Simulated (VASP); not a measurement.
# SnO3 (Pm-3n) in VASP: a series of runs

Runs on SnO3. Level: PBE. Tasks: single point.

Program: VASP 6.6.1. These are calculated values, not measurements. Logs are shortened: lines on timing, memory, paths and dates and some standing lists are left out, and cuts for length are marked.

**1. The cell of the first run**

Symmetry: Pm-3n, No. 223, cubic system. Conventional cell: a = 4.225 Å, b = 4.225 Å, c = 4.225 Å, α = 90.00°, β = 90.00°, γ = 90.00°. Within 3.1 Å of Sn (site symmetry m-3) lie 12 O at 2.36 Å. O (site symmetry -4m2) has 10 O at 2.11 to 2.59 Å and 4 Sn at 2.36 Å within 2.8 Å.

The cell was generated, and may not be a known phase.

**2. Single point, PBE**

INCAR

```
SYSTEM = SnO3
PREC = Accurate
ENCUT = 520
EDIFF = 1E-6
ISMEAR = 0
SIGMA = 0.1
LREAL = .False.
LASPH = .True.
NELM = 100
ALGO = Normal
ISIF = 2
LWAVE = .False.
LCHARG = .False.
GGA = PE
NBANDS = 42
```

KPOINTS

```
Automatic mesh
0
Gamma
  4 4 4
  0 0 0
```

POSCAR

```
SnO3
1.0
    4.2250431994      0.0000000000      0.0000000000
    0.0000000000      4.2250431994      0.0000000000
    0.0000000000      0.0000000000      4.2250431994
Sn O
2 6
Direct
    0.5000000000      0.5000000000      0.5000000000
    0.0000000000      0.0000000000      0.0000000000
    0.5000000000      0.2500000000      0.0000000000
    0.5000000000      0.7500000000      0.0000000000
    0.2500000000      0.0000000000      0.5000000000
    0.7500000000      0.0000000000      0.5000000000
    0.0000000000      0.5000000000      0.2500000000
    0.0000000000      0.5000000000      0.7500000000
```

Potentials or basis: VASP PAW PBE potentials, release 64 (Sn_d, O).

Started as:

```console
cat potpaw_PBE.64/Sn_d/POTCAR potpaw_PBE.64/O/POTCAR > POTCAR
mpirun -np 1 vasp_std > vasp.out
```

OUTCAR:

```text
SYSTEM = SnO3
   PREC = Accurate
   ENCUT = 520
   EDIFF = 1E-6
   ISMEAR = 0
   LREAL = .False.
   LASPH = .True.
   NELM = 100
   ISIF = 2
   GGA = PE

 ion  position               nearest neighbor table
   1  0.500  0.500  0.500-   3 2.36   4 2.36   5 2.36   6 2.36   7 2.36   8 2.36   3 2.36   4 2.36
                             5 2.36   6 2.36   7 2.36   8 2.36   2 3.66   2 3.66   2 3.66   2 3.66
   2  0.000  0.000  0.000-   3 2.36   4 2.36   5 2.36   6 2.36   7 2.36   8 2.36   5 2.36   6 2.36
                             7 2.36   8 2.36   3 2.36   4 2.36   1 3.66   1 3.66   1 3.66   1 3.66
   3  0.500  0.250  0.000-   1 2.36   2 2.36   1 2.36   2 2.36
   4  0.500  0.750  0.000-   1 2.36   2 2.36   1 2.36   2 2.36
   5  0.250  0.000  0.500-   1 2.36   2 2.36   2 2.36   1 2.36
   6  0.750  0.000  0.500-   1 2.36   2 2.36   2 2.36   1 2.36
   7  0.000  0.500  0.250-   1 2.36   2 2.36   2 2.36   1 2.36
   8  0.000  0.500  0.750-   1 2.36   2 2.36   2 2.36   1 2.36

  LATTYP: Found a simple cubic cell.
 ALAT       =     4.2250431994

  Lattice vectors:

 A1 = (   4.2250431994,   0.0000000000,   0.0000000000)
 A2 = (   0.0000000000,   4.2250431994,   0.0000000000)
 A3 = (   0.0000000000,   0.0000000000,   4.2250431994)

Analysis of symmetry for initial positions (statically):
=====================================================================
 Subroutine PRICEL returns:
 Original cell was already a primitive cell.

 Routine SETGRP: Setting up the symmetry group for a
 simple cubic supercell.

 Subroutine GETGRP returns: Found 48 space group operations
 (whereof 24 operations were pure point group operations)
 out of a pool of 48 trial point group operations.

The static configuration has the point symmetry T_h .
 The point group associated with its full space group is O_h .

Analysis of symmetry for dynamics (positions and initial velocities):
=====================================================================
 Subroutine PRICEL returns:
 Original cell was already a primitive cell.

 Routine SETGRP: Setting up the symmetry group for a
 simple cubic supercell.

 Subroutine GETGRP returns: Found 48 space group operations
 (whereof 24 operations were pure point group operations)
 out of a pool of 48 trial point group operations.

The dynamic configuration has the point symmetry T_h .
 The point group associated with its full space group is O_h .

 Subroutine INISYM returns: Found 48 space group operations
 (whereof 24 operations are pure point group operations),
 and found     1 'primitive' translations

----------------------------------------------------------------------------------------

                                     Primitive cell

  volume of cell :      75.4212

  direct lattice vectors                    reciprocal lattice vectors
     4.225043199  0.000000000  0.000000000     0.236683971  0.000000000  0.000000000
     0.000000000  4.225043199  0.000000000     0.000000000  0.236683971  0.000000000
     0.000000000  0.000000000  4.225043199     0.000000000  0.000000000  0.236683971

  length of vectors
     4.225043199  4.225043199  4.225043199     0.236683971  0.236683971  0.236683971

  position of ions in fractional coordinates (direct lattice)
     0.500000000  0.500000000  0.500000000
     0.000000000  0.000000000  0.000000000
     0.500000000  0.250000000  0.000000000
     0.500000000  0.750000000  0.000000000
     0.250000000  0.000000000  0.500000000
     0.750000000  0.000000000  0.500000000
     0.000000000  0.500000000  0.250000000
     0.000000000  0.500000000  0.750000000

  ion indices of the primitive-cell ions
   primitive index   ion index
                 1           1
                 2           2
                 3           3
                 4           4
                 5           5
                 6           6
                 7           7
                 8           8

----------------------------------------------------------------------------------------

 KPOINTS: Automatic mesh

Automatic generation of k-mesh.
 Grid dimensions read from file:
 generate k-points for:    4    4    4

 Generating k-lattice:

  Cartesian coordinates                     Fractional coordinates (reciprocal lattice)
     0.059170993  0.000000000  0.000000000     0.250000000  0.000000000  0.000000000
     0.000000000  0.059170993  0.000000000     0.000000000  0.250000000  0.000000000
     0.000000000  0.000000000  0.059170993     0.000000000  0.000000000  0.250000000

  Length of vectors
     0.059170993  0.059170993  0.059170993

  Shift w.r.t. Gamma in fractional coordinates (k-lattice)
     0.000000000  0.000000000  0.000000000

 Subroutine IBZKPT returns following result:
 ===========================================

 Found     10 irreducible k-points:

 Following reciprocal coordinates:
            Coordinates               Weight
  0.000000  0.000000  0.000000      1.000000
  0.250000  0.000000  0.000000      6.000000
  0.500000  0.000000  0.000000      3.000000
  0.250000  0.250000  0.000000     12.000000
  0.500000  0.250000  0.000000     12.000000
  0.500000  0.500000  0.000000      3.000000
  0.250000  0.250000  0.250000      8.000000
  0.500000  0.250000  0.250000     12.000000
  0.500000  0.500000  0.250000      6.000000
  0.500000  0.500000  0.500000      1.000000
   k-points           NKPTS =     10   k-points in BZ     NKDIM =     10   number of bands    NBANDS=     42
   number of dos      NEDOS =    301   number of ions     NIONS =      8
   total plane-waves  NPLWV =  32768
   dimension x,y,z NGX =    32 NGY =   32 NGZ =   32
   dimension x,y,z NGXF=    64 NGYF=   64 NGZF=   64
   ions per type =               2   6
   NGX,Y,Z   is equivalent  to a cutoff of  12.59, 12.59, 12.59 a.u.
   NGXF,Y,Z  is equivalent  to a cutoff of  25.18, 25.18, 25.18 a.u.
 SYSTEM =  SnO3
   PREC   = accura    normal or accurate (medium, high low for compatibility)
   ISTART =      0    job   : 0-new  1-cont  2-samecut
   ICHARG =      2    charge: 1-file 2-atom 10-const
   ISPIN  =      1    spin polarized calculation?
   LNONCOLLINEAR =      F non collinear calculations
   LSORBIT =      F    spin-orbit coupling
   LASPH  =      T    aspherical Exc in radial PAW
   ENCUT  =  520.0 eV  38.22 Ry    6.18 a.u.   7.86  7.86  7.86*2*pi/ulx,y,z
   NELM   =    100;   NELMIN=  2; NELMDL= -5     # of ELM steps
   EDIFF  = 0.1E-05   stopping-criterion for ELM
   LREAL  =      F    real-space projection
   EDIFFG = 0.1E-04   stopping-criterion for IOM
   NSW    =      0    number of steps for IOM
   IBRION =     -1    ionic relax: 0-MD 1-quasi-New 2-CG
   NFREE  =      0    steps in history (QN), initial steepest desc. (CG)
   ISIF   =      2    stress and relaxation
   ISYM   =      2    0-nonsym 1-usesym 2-fastsym
   POTIM  = 0.5000    time-step for ionic-motion
   TEBEG  =    0.0;   TEEND  =   0.0 temperature during run
   PSTRESS=    0.0 pullay stress
   NELECT =      64.0000    total number of electrons
   NUPDOWN=      -1.0000    fix difference up-down
   EMIN   =  10.00;   EMAX   =-10.00  energy-range for DOS
   EFERMI =   0.00;   METHOD = LEGACY
   ISMEAR =     0;   SIGMA  =   0.10  broadening in eV -4-tet -1-fermi 0-gaus
   EFERMI_NEDOS =   21; number of points for ismear=-14 and -15
   IALGO  =     38    algorithm
   IMIX   =      4    mixing-type and parameters
     AMIX     =   0.40;   BMIX     =  1.00
     AMIX_MAG =   1.60;   BMIX_MAG =  1.00
  volume/ion in A,a.u.               =       9.43        63.62
  Fermi-wavevector in a.u.,A,eV,Ry     =   1.549900  2.928886 32.683778  2.402190
  Thomas-Fermi vector in A             =   2.654641
   LORBIT       =      0    0 simple, 1 ext, 2 COOP (PROOUT), +10 PAW based schemes
   GGA     = PE    functional components
   LHFCALC =     F    Hartree Fock is set to
   AEXX    =    0.0000 exact exchange contribution
   IVDW    =     0    specifies the selected vdW correction
   LEPSILON=     F    determine dielectric tensor
   LRPA    =     F    only Hartree local field effects (RPA)
 non-spin polarized calculation
 Gauss-broadening in eV      SIGMA  =   0.10
  energy-cutoff  :      520.00
  volume of cell :       75.42
 maximum number of plane-waves:      2048
 NGX is ok and might be reduce to    32

 number of electron      63.9999983 magnetization

 Free energy of the ion-electron system (eV)
  ---------------------------------------------------
  ext. energy  EPLUGINS =         0.00000000
  ---------------------------------------------------
  free energy    TOTEN  =       -38.93871045 eV

  energy without entropy =      -38.92391056  energy(sigma->0) =      -38.93131050

 E-fermi :   8.2384     XC(G=0): -12.6104

 val. band max:        8.2126341428   @ k =   0.2500   0.2500   0.0000
 cond. band min:       8.3120170444   @ k =   0.2500   0.2500   0.2500
 fundamental gap:      0.0993829016
 Fermi energy:         8.2384433954

 k-point     1 :       0.0000    0.0000    0.0000
  band No.  band energies     occupation
      1     -13.4554      2.00000
      2     -13.4554      2.00000
      3     -13.0913      2.00000
      4     -13.0913      2.00000
      5     -13.0913      2.00000
      6     -13.0607      2.00000
[... 34 lines left out ...]
     41      17.2194      0.00000
     42      17.2194      0.00000

 k-point     2 :       0.2500    0.0000    0.0000
  band No.  band energies     occupation
      1     -13.3853      2.00000
      2     -13.3704      2.00000
      3     -13.1031      2.00000
      4     -13.1016      2.00000
      5     -13.1016      2.00000
      6     -13.0776      2.00000
[... 34 lines left out ...]
     41      17.5767      0.00000
     42      17.5767      0.00000

 k-point     3 :       0.5000    0.0000    0.0000
  band No.  band energies     occupation
      1     -13.2520      2.00000
      2     -13.2520      2.00000
      3     -13.1695      2.00000
      4     -13.1695      2.00000
      5     -13.1174      2.00000
      6     -13.1174      2.00000
[... 34 lines left out ...]
     41      18.2026      0.00000
     42      18.2026      0.00000

 k-point     4 :       0.2500    0.2500    0.0000
  band No.  band energies     occupation
      1     -13.3393      2.00000
      2     -13.2966      2.00000
      3     -13.1749      2.00000
      4     -13.1530      2.00000
      5     -13.0762      2.00000
      6     -13.0745      2.00000
[... 34 lines left out ...]
     41      17.7558      0.00000
     42      17.7621      0.00000

 k-point     5 :       0.5000    0.2500    0.0000
  band No.  band energies     occupation
      1     -13.2832      2.00000
      2     -13.2634      2.00000
      3     -13.1904      2.00000
      4     -13.1334      2.00000
      5     -13.1183      2.00000
      6     -13.0982      2.00000
[... 34 lines left out ...]
     41      17.8507      0.00000
     42      18.3764      0.00000

 k-point     6 :       0.5000    0.5000    0.0000
  band No.  band energies     occupation
      1     -13.3108      2.00000
      2     -13.3108      2.00000
      3     -13.2402      2.00000
      4     -13.1188      2.00000
      5     -13.0521      2.00000
      6     -13.0521      2.00000
[... 34 lines left out ...]
     41      18.5294      0.00000
     42      18.5294      0.00000

 k-point     7 :       0.2500    0.2500    0.2500
  band No.  band energies     occupation
      1     -13.2613      2.00000
      2     -13.2613      2.00000
      3     -13.1724      2.00000
      4     -13.1724      2.00000
      5     -13.1472      2.00000
      6     -13.0595      2.00000
[... 34 lines left out ...]
     41      16.9214      0.00000
     42      18.0695      0.00000

 k-point     8 :       0.5000    0.2500    0.2500
  band No.  band energies     occupation
      1     -13.2266      2.00000
      2     -13.2266      2.00000
      3     -13.1882      2.00000
      4     -13.1882      2.00000
      5     -13.1127      2.00000
      6     -13.1127      2.00000
[... 34 lines left out ...]
     41      17.7039      0.00000
     42      17.7039      0.00000

 k-point     9 :       0.5000    0.5000    0.2500
  band No.  band energies     occupation
      1     -13.2396      2.00000
      2     -13.2396      2.00000
      3     -13.2230      2.00000
      4     -13.1478      2.00000
      5     -13.0713      2.00000
      6     -13.0518      2.00000
[... 34 lines left out ...]
     41      17.7022      0.00000
     42      17.7022      0.00000

 k-point    10 :       0.5000    0.5000    0.5000
  band No.  band energies     occupation
      1     -13.1608      2.00000
      2     -13.1608      2.00000
      3     -13.1608      2.00000
      4     -13.1608      2.00000
      5     -13.1608      2.00000
      6     -13.1608      2.00000
[... 34 lines left out ...]
     41      16.6087      0.00000
     42      16.6087      0.00000

------------------------ aborting loop because EDIFF is reached ----------------------------------------

  FORCE on cell =-STRESS in cart. coord.  units (eV):
  Direction    XX          YY          ZZ          XY          YZ          ZX
  --------------------------------------------------------------------------------------
  -------------------------------------------------------------------------------------
  Total        0.0555058      0.0555058      0.0555058      0.0000000      0.0000000     -0.0000000
  in kB        1.1791138      1.1791138      1.1791138      0.0000000      0.0000000     -0.0000000
  external PRESSURE =       1.1791138 kB  Pullay stress =       0.0000000 kB

 VOLUME and BASIS-vectors are now :
 -----------------------------------------------------------------------------
  energy-cutoff  :      520.00
  volume of cell :       75.42
      direct lattice vectors                 reciprocal lattice vectors
     4.225043199  0.000000000  0.000000000     0.236683971  0.000000000  0.000000000
     0.000000000  4.225043199  0.000000000     0.000000000  0.236683971  0.000000000
     0.000000000  0.000000000  4.225043199     0.000000000  0.000000000  0.236683971

 POSITION                                       TOTAL-FORCE (eV/Angst)
 -----------------------------------------------------------------------------------
      2.11252      2.11252      2.11252        -0.000000     -0.000000     -0.000000
      0.00000      0.00000      0.00000        -0.000000     -0.000000     -0.000000
      2.11252      1.05626      0.00000         0.000000     -0.000000     -0.000000
      2.11252      3.16878      0.00000         0.000000      0.000000      0.000000
      1.05626      0.00000      2.11252         0.000000      0.000000      0.000000
      3.16878      0.00000      2.11252        -0.000000     -0.000000     -0.000000
      0.00000      2.11252      1.05626        -0.000000     -0.000000     -0.000000
      0.00000      2.11252      3.16878        -0.000000      0.000000      0.000000
 -----------------------------------------------------------------------------------
    total drift:                                0.000000     -0.000000      0.000000

  FREE ENERGIE OF THE ION-ELECTRON SYSTEM (eV)
  ---------------------------------------------------
  free  energy   TOTEN  =       -38.9387104513 eV

  energy  without entropy=      -38.9239105573  energy(sigma->0) =      -38.93131050
```

It took 24 s on 1 thread of AMD EPYC 7R13 (Zen 3), shared host; peak memory 0.15 GiB.

Results:

```
Free energy            : -38.9387 eV
Pressure               : 0.1 GPa
Band gap on the k mesh : zero (bands 32 and 33 overlap by 1.44 eV)
```

Levels at points of the mesh, in eV from the Fermi level:
| k point | band 28 | band 29 | band 30 | band 31 | band 32 | band 33 | band 34 | band 35 | band 36 | band 37 |
| --- | --- | --- | --- | --- | --- | --- | --- | --- | --- | --- |
| (0.00, 0.00, 0.00) | -2.52 | -1.40 | -1.06 | -1.06 | -1.06 | 0.91 | 1.31 | 1.31 | 1.31 | 8.54 |
| (0.50, 0.00, 0.00) | -1.86 | -1.80 | -1.80 | -0.94 | -0.94 | 1.35 | 1.35 | 1.68 | 1.68 | 7.50 |
| (0.50, 0.50, 0.00) | -1.55 | -1.25 | -1.25 | -0.96 | -0.96 | -0.55 | 1.39 | 2.86 | 2.86 | 6.30 |
| (0.50, 0.50, 0.50) | -1.59 | -1.59 | -1.59 | -1.36 | -1.36 | -1.36 | -1.36 | 3.88 | 3.88 | 8.37 |

Caveat: the k points lie up to 0.37 Å⁻¹ apart, too coarse for converged energies and pressures of a metal; spin-orbit coupling is left out, which moves the levels of the heavy elements.

**3. Single point, PBE**

This run uses another cell than the first one, of 12.68 Å³/atom.

INCAR

```
SYSTEM = SnO3
ALGO     = Normal         ! electronic algorithm
EDIFF    = 1E-6           ! SCF threshold, eV
ENCUT    = 520            ! plane-wave cutoff, eV
GGA      = PE             ! functional
ISIF     = 2              ! what is computed and relaxed
ISMEAR   = 0              ! smearing method
LASPH    = .True.         ! aspherical terms in the spheres
LCHARG   = .False.        ! write CHGCAR
LREAL    = .False.        ! projectors in reciprocal space
LWAVE    = .False.        ! write WAVECAR
NBANDS   = 42             ! bands
NELM     = 100            ! most SCF steps
PREC     = Accurate       ! precision mode
SIGMA    = 0.1            ! smearing width, eV
```

KPOINTS

```
k-points
0
Gamma
  4 4 4
  0 0 0
```

Edit POSCAR of step 2 so:

```diff
@@ -2,5 +2,5 @@
 1.0
-    4.2250431994      0.0000000000      0.0000000000
-    0.0000000000      4.2250431994      0.0000000000
-    0.0000000000      0.0000000000      4.2250431994
+    4.6642684200      0.0000000000      0.0000000000
+    0.0000000000      4.6642684200      0.0000000000
+    0.0000000000      0.0000000000      4.6642684200
 Sn O
```

Potentials or basis: VASP PAW PBE potentials, release 64 (Sn_d, O).

Started as:

```console
cat potpaw_PBE.64/Sn_d/POTCAR potpaw_PBE.64/O/POTCAR > POTCAR
mpirun -np 1 vasp_std > vasp.out
```

Run time: 34 s. Hardware: 1 thread of AMD EPYC 7R13 (Zen 3), shared host; peak memory 0.18 GiB.

It converged, with:

```yaml
Free_energy: -36.0161 eV
Pressure: -26.9 GPa
Band_gap_on_the_k_mesh: zero (bands 32 and 33 overlap by 0.82 eV)
```

Levels at points of the mesh, in eV from the Fermi level:
```
           k point  band 28  band 29  band 30  band 31  band 32  band 33  band 34  band 35  band 36  band 37
(0.00, 0.00, 0.00)    -1.41    -1.41    -0.45    -0.45    -0.45    -0.04     1.02     1.02     1.02     6.85
(0.50, 0.00, 0.00)    -0.96    -0.89    -0.89    -0.35    -0.35     0.72     0.72     1.04     1.04     5.75
(0.50, 0.50, 0.00)    -0.74    -0.67    -0.67    -0.34    -0.34    -0.13     1.06     1.42     1.42     4.87
(0.50, 0.50, 0.50)    -0.83    -0.83    -0.83    -0.68    -0.68    -0.68    -0.68     2.02     2.02     6.56
```

Caveat: the cell stands under tension; spin-orbit coupling is left out, which moves the levels of the heavy elements.

[end of part 1 of 2]

The gap in the log of VASP goes by the Fermi energy; the results here count the filled bands.